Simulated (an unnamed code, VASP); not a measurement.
**Ga in VASP and in the unnamed code**

```
Ga
1.0
     1.38300   -4.02650    0.00000
     1.38300    4.02650    0.00000
    -0.11745    0.00000    3.32993
Ga
2
Direct
  0.13100 0.86900 0.75000
  0.86900 0.13100 0.25000
```

Alike in both runs: task relaxation of cell and atoms; functional PBEsol; k mesh 10 × 10 × 8; occupations fermi-dirac, width 0.05 eV; no spin polarisation.

|  | VASP | unnamed code |
| --- | --- | --- |
| version | VASP 6.6.1 | unnamed code |
| potentials or method | VASP PAW PBE potentials, release 64 (Ga_d) | unnamed-code PAW |
| plane-wave cutoff (eV) | 600 | 420 |
| valence electrons in the cell | 26 | 26 |

|  | VASP | unnamed code | unnamed code less VASP |
| --- | --- | --- | --- |
| gap on the k mesh at the Fermi level, each at its own relaxed structure (eV) | none | none | - |
| relaxed volume (Å³/atom) | 17.96 | 17.92 | -0.041 |
| relaxed length of the cell vector where the two differ most in proportion (Å) | 3.170 | 3.165 | -0.0050 |

VASP's potentials were made for PBE, not for PBEsol. A gap of «none» marks a metal or a gap that the smearing closes.

Noted on the unnamed code's run: the plane-wave basis is chosen anew once the cell has moved, so the energies of steps on either side of that aren't comparable.

Cost of the runs:

|  | VASP | unnamed code |
| --- | --- | --- |
| wall time | not given | 39 s |
| run on | 1 core | 2 threads |
| processor | Intel Xeon 8259CL | Arm Neoverse V2 |
| launch command | `mpirun -np 1 vasp_std > vasp.out` | `dft run input.yaml --threads 2 --pin off --max-ram 5632MiB --backend cpu --events-out ev --progress --plain --runs-dir out` |

Each run was timed once on a host shared with other jobs, which can slow it. The unnamed code's time covers its whole relaxation, of 10 steps. The unnamed code was a development build.
